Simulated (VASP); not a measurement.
# Si15GeC15 (a cell with a defect) in VASP: a series of runs

The runs below take Si15GeC15 (a cell with a defect) through single point, with PBE.

Everything below comes from runs of VASP 6.6.1. Logs are shortened: lines on timing, memory, paths and dates and some standing lists are left out, and cuts for length are marked.

### 1 The cell of the first run

The cell holds a defect, 31 atoms: a = 6.188 Å, b = 6.188 Å, c = 10.129 Å, α = 90.00°, β = 90.00°, γ = 120.00°.

### 2 Single point, PBE

The input, INCAR:

```
SYSTEM = Si15GeC15
PREC = Accurate
ENCUT = 520
EDIFF = 1E-6
ISMEAR = -1
SIGMA = 0.01
LREAL = Auto
LASPH = .TRUE.
NELM = 120
ALGO = Normal
ISIF = 2
LWAVE = .FALSE.
LCHARG = .TRUE.
GGA = PE
LELF = .TRUE.
LVHAR = .TRUE.
NBANDS = 88
GGA_COMPAT = .FALSE.
```

The input, KPOINTS:

```
Automatic mesh
0
G
  1 1 1
  0 0 0
```

The input, POSCAR:

```
Si15GeC15
1.0
    6.1879230300      0.0000000600      0.0000000000
   -3.0939615600      5.3588985100      0.0000000000
    0.0000000000      0.0000000000     10.1287833600
Si Ge C
15 1 15
Direct
    0.3338195368      0.1700000435      0.9315334986
   -0.0233776379     -0.0249088499      0.6976747107
    0.0028513663      0.0043497745      0.1826972633
    0.3342092914      0.6665155112      0.9364224372
    0.1638774812      0.8277046079      0.4273823268
    0.0038835660      0.5002341423      0.6968963348
    0.0059719170      0.4965287166      0.1855143834
    0.8348505655      0.1683353301      0.9372064406
    0.6726978711      0.3248074126      0.4251232203
    0.5042607168     -0.0001591801      0.6840246014
    0.4980559853      0.0004719198      0.1808816454
    0.8410458097      0.6633223120      0.9509183539
    0.6487916659      0.8502568117      0.4269003341
    0.5363583613      0.5336120776      0.6959491332
    0.4995941150      0.4992805826      0.1826567846
    0.1814933881      0.3215263334      0.4326794092
    0.3348111353      0.1743061523      0.7317672554
    0.1717001628      0.3335411160      0.2384783951
    0.0020603622      0.0026449465     -0.0016641683
    0.3369535726      0.6686394551      0.7474510739
    0.1643378134      0.8316863963      0.2425340648
   -0.0140931185      0.5106359069      0.5023906445
    0.0072241712      0.4950700213      0.0044593707
    0.8345932854      0.1684064269      0.7489931150
    0.6697253376      0.3332406756      0.2414635513
    0.4849197379      0.0095896518      0.4931553793
    0.4981976843      0.0020239178     -0.0065840089
    0.8522422290      0.6585192726      0.7772731157
    0.6664880923      0.8354095439      0.2416231953
    0.7506683307      0.7657357099      0.5716169252
    0.5017892233      0.5007622303     -0.0017193575
```

Potentials or basis: VASP PAW PBE potentials, release 64 (Si, Ge_d, C).

Launch:

```sh
$ cat potpaw_PBE.64/Si/POTCAR potpaw_PBE.64/Ge_d/POTCAR potpaw_PBE.64/C/POTCAR > POTCAR
$ mpirun -np 1 vasp_gam > vasp.out
```

OUTCAR:

```text
SYSTEM = Si15GeC15
   PREC = Accurate
   ENCUT = 520
   EDIFF = 1E-6
   ISMEAR = -1
   LREAL = Auto
   LASPH = .TRUE.
   NELM = 120
   ISIF = 2
   GGA = PE

 ion  position               nearest neighbor table
   1  0.334  0.170  0.932-  27 1.89  31 1.90  19 1.90  17 2.02   2 3.05   4 3.07   8 3.08  14 3.08
                            11 3.09  15 3.10  12 3.10  10 3.10   3 3.10  12 3.10   8 3.11   4 3.12
   2  0.977  0.975  0.698-  30 1.86  24 1.88  28 1.89  17 1.95  14 2.73  10 3.01   8 3.02   6 3.03
                             1 3.05  12 3.06
   3  0.003  0.004  0.183-  18 1.85  19 1.87  21 1.89  29 1.90  12 2.98   7 3.04   8 3.06  15 3.07
                             5 3.07  11 3.08   1 3.10  11 3.11  15 3.12  13 3.12
   4  0.334  0.667  0.936-  23 1.88  27 1.89  31 1.89  20 1.91   6 3.00  14 3.03  12 3.05  11 3.06
                            15 3.07   1 3.07   7 3.08   8 3.09   8 3.10   1 3.12  10 3.12
   5  0.164  0.828  0.427-  26 1.85  22 1.87  21 1.87  13 2.93  16 3.00   7 3.03   3 3.07  11 3.07
                             9 3.08   9 3.11
   6  0.004  0.500  0.697-  28 1.85  24 1.85  20 1.86  22 1.98  14 3.00   4 3.00   8 3.01   2 3.03
                            10 3.10  10 3.10  12 3.11
   7  0.006  0.497  0.186-  23 1.83  18 1.84  21 1.89  25 1.89  12 2.97   9 3.01   5 3.03   3 3.04
                            15 3.05   8 3.07   4 3.08  11 3.08  11 3.11  15 3.14
   8  0.835  0.168  0.937-  23 1.88  19 1.89  27 1.89  24 1.91   6 3.01   2 3.02  12 3.05   3 3.06
                            11 3.06   7 3.07   1 3.08   4 3.09   4 3.10   1 3.11  10 3.12  12 3.15
   9  0.673  0.325  0.425-  26 1.83  22 1.86  25 1.86  13 2.87   7 3.01  11 3.02  16 3.03   5 3.08
                            15 3.08   5 3.11  10 3.15
  10  0.504  1.000  0.684-  20 1.89  24 1.89  17 1.91  26 1.94  14 2.99   2 3.01  13 3.04   6 3.10
                             6 3.10   1 3.10   8 3.12   4 3.12   9 3.15
  11  0.498  0.000  0.181-  25 1.89  29 1.89  21 1.89  27 1.90  13 2.97   9 3.02   4 3.06   8 3.06
                             5 3.07   3 3.08  15 3.08   7 3.08   1 3.09  15 3.11   7 3.11   3 3.11
  12  0.841  0.663  0.951-  28 1.76  23 1.87  31 1.88  19 1.88   7 2.97   3 2.98  15 2.98   4 3.05
                             8 3.05  14 3.06   2 3.06   1 3.10   1 3.10   6 3.11   8 3.15
  13  0.649  0.850  0.427-  30 1.77  26 1.86  29 1.88   9 2.87   5 2.93  11 2.97  10 3.04  15 3.11
                             3 3.12
  14  0.536  0.534  0.696-  30 1.87  20 1.88  28 1.89  17 1.96   2 2.73  10 2.99   6 3.00   4 3.03
                            12 3.06   1 3.08
  15  0.500  0.499  0.183-  18 1.85  31 1.87  25 1.90  29 1.90  12 2.98   7 3.05   4 3.07   3 3.07
                            11 3.08   9 3.08   1 3.10  11 3.11  13 3.11   3 3.12   7 3.14
  16  0.181  0.322  0.433-  18 1.97  22 2.18   5 3.00   9 3.03
  17  0.335  0.174  0.732-  10 1.91   2 1.95  14 1.96   1 2.02
  18  0.172  0.334  0.238-   7 1.84  15 1.85   3 1.85  16 1.97
  19  0.002  0.003  0.998-   3 1.87  12 1.88   8 1.89   1 1.90
  20  0.337  0.669  0.747-   6 1.86  14 1.88  10 1.89   4 1.91
  21  0.164  0.832  0.243-   5 1.87   7 1.89   3 1.89  11 1.89
  22  0.986  0.511  0.502-   9 1.86   5 1.87   6 1.98  16 2.18
  23  0.007  0.495  0.004-   7 1.83  12 1.87   8 1.88   4 1.88
  24  0.835  0.168  0.749-   6 1.85   2 1.88  10 1.89   8 1.91
  25  0.670  0.333  0.241-   9 1.86  11 1.89   7 1.89  15 1.90
  26  0.485  0.010  0.493-   9 1.83   5 1.85  13 1.86  10 1.94
  27  0.498  0.002  0.993-   1 1.89   4 1.89   8 1.89  11 1.90
  28  0.852  0.659  0.777-  12 1.76   6 1.85   2 1.89  14 1.89
  29  0.666  0.835  0.242-  13 1.88  11 1.89  15 1.90   3 1.90
  30  0.751  0.766  0.572-  13 1.77   2 1.86  14 1.87
  31  0.502  0.501  0.998-  15 1.87  12 1.88   4 1.89   1 1.90

  LATTYP: Found a hexagonal cell.
 ALAT       =     6.1879230300
 C/A-ratio  =     1.6368631786

  Lattice vectors:

 A1 = (   6.1879230300,   0.0000000600,   0.0000000000)
 A2 = (  -3.0939615600,   5.3588985100,   0.0000000000)
 A3 = (   0.0000000000,   0.0000000000,  10.1287833600)

Analysis of symmetry for initial positions (statically):
=====================================================================
 Subroutine PRICEL returns:
 Original cell was already a primitive cell.

 Routine SETGRP: Setting up the symmetry group for a
 hexagonal supercell.

 Subroutine GETGRP returns: Found  1 space group operations
 (whereof  1 operations were pure point group operations)
 out of a pool of 24 trial point group operations.

The static configuration has the point symmetry C_1 .

Analysis of symmetry for dynamics (positions and initial velocities):
=====================================================================
 Subroutine PRICEL returns:
 Original cell was already a primitive cell.

 Routine SETGRP: Setting up the symmetry group for a
 hexagonal supercell.

 Subroutine GETGRP returns: Found  1 space group operations
 (whereof  1 operations were pure point group operations)
 out of a pool of 24 trial point group operations.

The dynamic configuration has the point symmetry C_1 .

 Subroutine INISYM returns: Found  1 space group operations
 (whereof  1 operations are pure point group operations),
 and found     1 'primitive' translations

----------------------------------------------------------------------------------------

                                     Primitive cell

  volume of cell :     335.8750

  direct lattice vectors                    reciprocal lattice vectors
     6.187923030  0.000000060  0.000000000     0.161605112  0.093302757  0.000000000
    -3.093961560  5.358898510  0.000000000    -0.000000002  0.186605511  0.000000000
     0.000000000  0.000000000 10.128783360     0.000000000  0.000000000  0.098728541

  length of vectors
     6.187923030  6.187923026 10.128783360     0.186605511  0.186605511  0.098728541

  position of ions in fractional coordinates (direct lattice)
     0.333819537  0.170000044  0.931533499
     0.976622362  0.975091150  0.697674711
     0.002851366  0.004349774  0.182697263
     0.334209291  0.666515511  0.936422437
     0.163877481  0.827704608  0.427382327
     0.003883566  0.500234142  0.696896335
[... 23 lines left out ...]
     0.750668331  0.765735710  0.571616925
     0.501789223  0.500762230  0.998280642

  ion indices of the primitive-cell ions
   primitive index   ion index
                 1           1
                 2           2
                 3           3
                 4           4
                 5           5
                 6           6
[... 23 lines left out ...]
                30          30
                31          31

----------------------------------------------------------------------------------------

 KPOINTS: Automatic mesh

Automatic generation of k-mesh.
 Grid dimensions read from file:
 generate k-points for:    1    1    1

 Generating k-lattice:

  Cartesian coordinates                     Fractional coordinates (reciprocal lattice)
     0.161605112  0.093302757  0.000000000     1.000000000  0.000000000  0.000000000
    -0.000000002  0.186605511  0.000000000     0.000000000  1.000000000  0.000000000
     0.000000000  0.000000000  0.098728541     0.000000000  0.000000000  1.000000000

  Length of vectors
     0.186605511  0.186605511  0.098728541

  Shift w.r.t. Gamma in fractional coordinates (k-lattice)
     0.000000000  0.000000000  0.000000000

 Subroutine IBZKPT returns following result:
 ===========================================

 Found      1 irreducible k-points:

 Following reciprocal coordinates:
            Coordinates               Weight
  0.000000  0.000000  0.000000      1.000000
   k-points           NKPTS =      1   k-points in BZ     NKDIM =      1   number of bands    NBANDS=     88
   number of dos      NEDOS =    301   number of ions     NIONS =     31
   total plane-waves  NPLWV = 184320
   dimension x,y,z NGX =    48 NGY =   48 NGZ =   80
   dimension x,y,z NGXF=    96 NGYF=   96 NGZF=  160
   ions per type =              15   1  15
   NGX,Y,Z   is equivalent  to a cutoff of  12.90, 12.90, 13.13 a.u.
   NGXF,Y,Z  is equivalent  to a cutoff of  25.79, 25.79, 26.26 a.u.
 SYSTEM =  Si15GeC15
   PREC   = accura    normal or accurate (medium, high low for compatibility)
   ISTART =      0    job   : 0-new  1-cont  2-samecut
   ICHARG =      2    charge: 1-file 2-atom 10-const
   ISPIN  =      1    spin polarized calculation?
   LNONCOLLINEAR =      F non collinear calculations
   LSORBIT =      F    spin-orbit coupling
   LASPH  =      T    aspherical Exc in radial PAW
   ENCUT  =  520.0 eV  38.22 Ry    6.18 a.u.  11.51 11.51 18.83*2*pi/ulx,y,z
   NELM   =    120;   NELMIN=  2; NELMDL= -5     # of ELM steps
   EDIFF  = 0.1E-05   stopping-criterion for ELM
   LREAL  =      T    real-space projection
   EDIFFG = 0.1E-04   stopping-criterion for IOM
   NSW    =      0    number of steps for IOM
   IBRION =     -1    ionic relax: 0-MD 1-quasi-New 2-CG
   NFREE  =      0    steps in history (QN), initial steepest desc. (CG)
   ISIF   =      2    stress and relaxation
   ISYM   =      2    0-nonsym 1-usesym 2-fastsym
   POTIM  = 0.5000    time-step for ionic-motion
   TEBEG  =    0.0;   TEEND  =   0.0 temperature during run
   PSTRESS=    0.0 pullay stress
   NELECT =     134.0000    total number of electrons
   NUPDOWN=      -1.0000    fix difference up-down
   EMIN   =  10.00;   EMAX   =-10.00  energy-range for DOS
   EFERMI =   0.00;   METHOD = LEGACY
   ISMEAR =    -1;   SIGMA  =   0.01  broadening in eV -4-tet -1-fermi 0-gaus
   EFERMI_NEDOS =   21; number of points for ismear=-14 and -15
   IALGO  =     38    algorithm
   IMIX   =      4    mixing-type and parameters
     AMIX     =   0.40;   BMIX     =  1.00
     AMIX_MAG =   1.60;   BMIX_MAG =  1.00
  volume/ion in A,a.u.               =      10.83        73.12
  Fermi-wavevector in a.u.,A,eV,Ry     =   1.205176  2.277453 19.761775  1.452450
  Thomas-Fermi vector in A             =   2.340880
   LORBIT       =      0    0 simple, 1 ext, 2 COOP (PROOUT), +10 PAW based schemes
   GGA     = PE    functional components
[... 5 lines left out ...]
 non-spin polarized calculation
  energy-cutoff  :      520.00
  volume of cell :      335.88
 maximum number of plane-waves:      4519
 NGX is ok and might be reduce to    48
   NGX = 23   NGY = 23   NGZ = 37

 number of electron     134.0000004 magnetization

 Free energy of the ion-electron system (eV)
  ---------------------------------------------------
  ext. energy  EPLUGINS =         0.00000000
  ---------------------------------------------------
  free energy    TOTEN  =      -208.45507890 eV

  energy without entropy =     -208.45507890  energy(sigma->0) =     -208.45507890

 E-fermi :   8.9280     XC(G=0): -11.2119

 val. band max:        8.5989523976   @ k =   0.0000   0.0000   0.0000
 cond. band min:       9.7713344428   @ k =   0.0000   0.0000   0.0000
 fundamental gap:      1.1723820452
 Fermi energy:         8.9280337766

 k-point     1 :       0.0000    0.0000    0.0000
  band No.  band energies     occupation
      1     -15.9007      2.00000
      2     -15.8801      2.00000
      3     -15.8549      2.00000
      4     -15.8490      2.00000
      5     -15.8093      2.00000
      6      -7.5115      2.00000
[... 71 lines left out ...]
     78      12.0647      0.00000
     79      12.3659      0.00000
 [bands above 79 left out]

------------------------ aborting loop because EDIFF is reached ----------------------------------------

  FORCE on cell =-STRESS in cart. coord.  units (eV):
  Direction    XX          YY          ZZ          XY          YZ          ZX
  --------------------------------------------------------------------------------------
  -------------------------------------------------------------------------------------
  Total       13.7635218     10.7777579     16.0793571     -4.4485962      0.0350448      1.2131618
  in kB       65.6541883     51.4116198     76.7010913    -21.2205114      0.1671694      5.7869747
  external PRESSURE =      64.5889665 kB  Pullay stress =       0.0000000 kB

 VOLUME and BASIS-vectors are now :
 -----------------------------------------------------------------------------
  energy-cutoff  :      520.00
  volume of cell :      335.88
      direct lattice vectors                 reciprocal lattice vectors
     6.187923030  0.000000060  0.000000000     0.161605112  0.093302757  0.000000000
    -3.093961560  5.358898510  0.000000000    -0.000000002  0.186605511  0.000000000
     0.000000000  0.000000000 10.128783360     0.000000000  0.000000000  0.098728541

 POSITION                                       TOTAL-FORCE (eV/Angst)
 -----------------------------------------------------------------------------------
      1.53968      0.91101      9.43530         0.001606     -0.002053      0.009379
      3.02637      5.22541      7.06660        -0.001975     -0.012440     -0.005798
      0.00419      0.02331      1.85050         0.003725      0.002488      0.003635
      0.00589      3.57179      9.48482        -0.003547      0.004653      0.004641
     -1.54682      4.43558      4.32886         0.098132      0.021011     -0.027837
     -1.52367      2.68070      7.05871         0.001818      0.000245      0.011744
[... 23 lines left out ...]
      2.27592      4.10350      5.78978        -0.066126     -0.123666     -0.012080
      1.55569      2.68353     10.11137        -0.007280      0.008835      0.001724
 -----------------------------------------------------------------------------------
    total drift:                               -0.037032     -0.026988     -0.038752

  FREE ENERGIE OF THE ION-ELECTRON SYSTEM (eV)
  ---------------------------------------------------
  free  energy   TOTEN  =      -208.4550789020 eV

  energy  without entropy=     -208.4550789020  energy(sigma->0) =     -208.45507890
```

Wall time 2 min (1 thread of Intel Xeon 8481C, shared host); peak memory 0.4 GiB.

What came out:

| Property | Result |
| --- | --- |
| Free energy | -208.4551 eV |
| Pressure | 6.5 GPa |
| Largest force | 0.141 eV/Å |
| Band gap on the k mesh | 1.17 eV |

Forces in eV/Å, atoms in the order of the input:
```
Si   0.002 -0.002  0.009
Si  -0.002 -0.012 -0.006
Si   0.004  0.002  0.004
Si  -0.004  0.005  0.005
Si   0.098  0.021 -0.028
Si   0.002  0.000  0.012
Si  -0.004 -0.005  0.004
Si   0.002  0.002  0.005
Si  -0.038  0.063  0.038
Si   0.005  0.004 -0.001
Si   0.002  0.013  0.009
Si   0.003  0.000 -0.001
Si  -0.044 -0.067 -0.008
Si  -0.008  0.000  0.019
Si  -0.001  0.006  0.000
Ge   0.034  0.042 -0.017
C   -0.001 -0.004 -0.009
C   -0.022 -0.022  0.013
C    0.001 -0.021  0.006
C   -0.007 -0.004  0.007
C    0.013  0.008 -0.026
C   -0.008  0.017  0.017
C    0.001  0.008 -0.001
C    0.019 -0.007 -0.026
C   -0.011  0.030 -0.004
C    0.008  0.030  0.015
C    0.009  0.010 -0.003
C    0.012 -0.004 -0.007
C    0.006  0.003 -0.016
C   -0.066 -0.124 -0.012
C   -0.007  0.009  0.002
```

Caveat: the k points lie up to 1.17 Å⁻¹ apart, too coarse for converged energies, forces and pressures.

### 3 Single point, PBE

The input, INCAR:

```
  ALGO = Normal
  EDIFF = 1E-6
  ENCUT = 520
  GGA = PE
  GGA_COMPAT = False
  ISIF = 2
  ISMEAR = -1
  LASPH = True
  LCHARG = False
  LREAL = Auto
  LWAVE = False
  NBANDS = 88
  NELECT = 132.0
  NELM = 120
  PREC = Accurate
  SIGMA = 0.01
```

The input, KPOINTS:

```
k-points
0
Gamma
  1 1 1
```

The input, POSCAR:

```
Si15GeC15
1.0
    6.1879230300      0.0000000600      0.0000000000
   -3.0939615600      5.3588985100      0.0000000000
    0.0000000000      0.0000000000     10.1287833600
Si Ge C
15 1 15
Direct
    0.3350677220      0.1672032001      0.9413933205
    0.0018907969      0.0033391190      0.7207154838
   -0.0014774454     -0.0033143005      0.1848586285
    0.3334728227      0.6666078810      0.9385231831
    0.1808921801      0.8187305621      0.4289893313
    0.0031929662      0.5044538527      0.6920762100
   -0.0029236495      0.4971654147      0.1843483994
    0.8324726003      0.1671709118      0.9413928269
    0.6684158678      0.3364265915      0.4356122392
    0.4992603457     -0.0018175433      0.6907293553
    0.5011587055      0.0019879029      0.1858856028
    0.8330128665      0.6656558140      0.9405757495
    0.6381689939      0.8187359685      0.4289898249
    0.5016409623      0.5044896754      0.6920863791
    0.5004626202      0.4971859357      0.1843402049
    0.1661080613      0.3317293632      0.4337193169
    0.3351311656      0.1686846613      0.7488778001
    0.1652564801      0.3301419101      0.2381108287
   -0.0004526633     -0.0012799272     -0.0017839260
    0.3340923802      0.6678702672      0.7485448874
    0.1668582632      0.8308645856      0.2460537373
   -0.0068216658      0.5054604030      0.5043802220
   -0.0005649639      0.4997609108     -0.0031718518
    0.8339183215      0.1686208366      0.7488889564
    0.6669886339      0.3336387052      0.2479990845
    0.5018427470      0.0034445455      0.5001950205
    0.5002473924      0.0001649537     -0.0016352408
    0.8356667379      0.6709438410      0.7497811662
    0.6643677666      0.8308948102      0.2460481098
    0.5126696366      0.5054355786      0.5043939453
    0.5007105685      0.4997969200     -0.0031740239
```

Potentials or basis: VASP PAW PBE potentials, release 64 (Si, Ge_d, C).

Launch:

```sh
$ cat potpaw_PBE.64/Si/POTCAR potpaw_PBE.64/Ge_d/POTCAR potpaw_PBE.64/C/POTCAR > POTCAR
$ mpirun -np 1 vasp_gam > vasp.out
```

Wall time 88 s (1 thread of Intel Xeon 8481C, shared host); peak memory 0.4 GiB.

It converged, with:

```
Free energy   : -229.0829 eV
Largest force : 0.020 eV/Å
```

Forces in eV/Å, atoms in the order of the input:
```
Si   0.000  0.001 -0.002
Si  -0.004 -0.001  0.001
Si   0.000  0.008  0.003
Si   0.000  0.000 -0.001
Si   0.006 -0.004  0.008
Si   0.000 -0.003 -0.001
Si   0.006 -0.005  0.004
Si   0.001  0.002 -0.001
Si  -0.001 -0.001  0.009
Si   0.002  0.001  0.001
Si   0.001  0.001  0.002
Si   0.002  0.000 -0.005
Si  -0.006 -0.004  0.009
Si   0.000 -0.001 -0.002
Si  -0.006 -0.005  0.004
Ge  -0.005  0.015 -0.005
C    0.001 -0.008 -0.004
C    0.003  0.007  0.006
C    0.001  0.007  0.002
C    0.002 -0.007  0.004
C   -0.008  0.009 -0.008
C    0.007 -0.019 -0.002
C    0.000  0.004 -0.002
C   -0.004 -0.007 -0.008
C    0.000  0.003  0.008
C    0.007  0.015 -0.008
C   -0.005 -0.002  0.005
C    0.002 -0.009 -0.001
C    0.007  0.008 -0.008
C   -0.006 -0.010 -0.002
C   -0.002  0.003 -0.003
```

Levels at points of the mesh, in eV from the Fermi level:
```tsv
k point	band 62	band 63	band 64	band 65	band 66	band 67	band 68	band 69	band 70	band 71
(0.00, 0.00, 0.00)	-0.89	-0.88	-0.61	-0.33	-0.33	1.96	2.02	2.03	2.25	2.48
```

Caveat: the k points lie up to 1.17 Å⁻¹ apart, too coarse for converged energies, forces and pressures; the cell carries a net charge on a neutralising background, which shifts energy and pressure; the cell is charged against a uniform background, so pressure and absolute levels hang on convention.
